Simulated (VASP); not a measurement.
## CuO: single point with LDA+U

CuO:

```
Cu O
1.0
     2.86429    0.00000    0.00000
     0.00000    2.86429    0.00000
     0.00000    0.00000    5.07877
Cu O
2 2
Direct
  0.00000 0.50000 0.00000
  0.50000 0.00000 0.50000
  0.00000 0.00000 0.25000
  0.00000 0.00000 0.75000
```

```
Program             : VASP 6.6.1
Task                : single point
Functional          : LDA
Potentials or basis : VASP PAW LDA potentials, release 64 (Cu_sv_GW, O)
Cutoff              : 820 eV
k mesh              : 8 × 8 × 6
Occupations         : fermi-dirac, width 0.05 eV
Spin                : no spin polarisation
Hubbard terms       : Cu d U = 5.3 eV
```

| Item | Value |
| --- | --- |
| Pressure | -3.6 GPa |
| Band gap on the k mesh | zero (bands 25 and 26 overlap by 1.29 eV) |

Stress tensor (GPa, compression positive):
```
-3.33  0.00  0.00
 0.00 -3.33  0.00
 0.00  0.00 -4.07
```

Levels at points of the mesh, in eV from the Fermi level:
```
           k point  band 23  band 24  band 25  band 26  band 27  band 28
(0.00, 0.00, 0.00)    -2.88    -2.57     0.71     0.71     1.65     6.40
(0.50, 0.00, 0.00)    -2.40    -1.99     0.30     0.54     3.75     6.21
(0.50, 0.50, 0.00)    -1.89    -1.89    -1.77     1.29     2.16     7.47
(0.00, 0.00, 0.50)    -2.09    -2.09     0.13     0.13     3.73     3.73
(0.50, 0.00, 0.50)    -2.86    -2.65    -0.20     0.69     4.45     6.20
(0.50, 0.50, 0.50)    -2.17    -2.17    -0.48    -0.48     4.06     4.06
```

Eigenvalues of the final occupation matrices:
```tsv
site	spin	trace	eigenvalues
site 1 d	1	4.50	0.76 0.91 0.94 0.94 0.95
site 1 d	2	4.50	0.76 0.91 0.94 0.94 0.95
site 2 d	1	4.50	0.76 0.91 0.94 0.94 0.95
site 2 d	2	4.50	0.76 0.91 0.94 0.94 0.95
```

Wall time 3.9 min on 1 thread of AMD EPYC 7R43 64-Core Processor (Zen 3), on a shared host, peak memory 0.24 GiB.

Caveat: the cell stands under tension; U without spin polarisation on a metal has little footing.
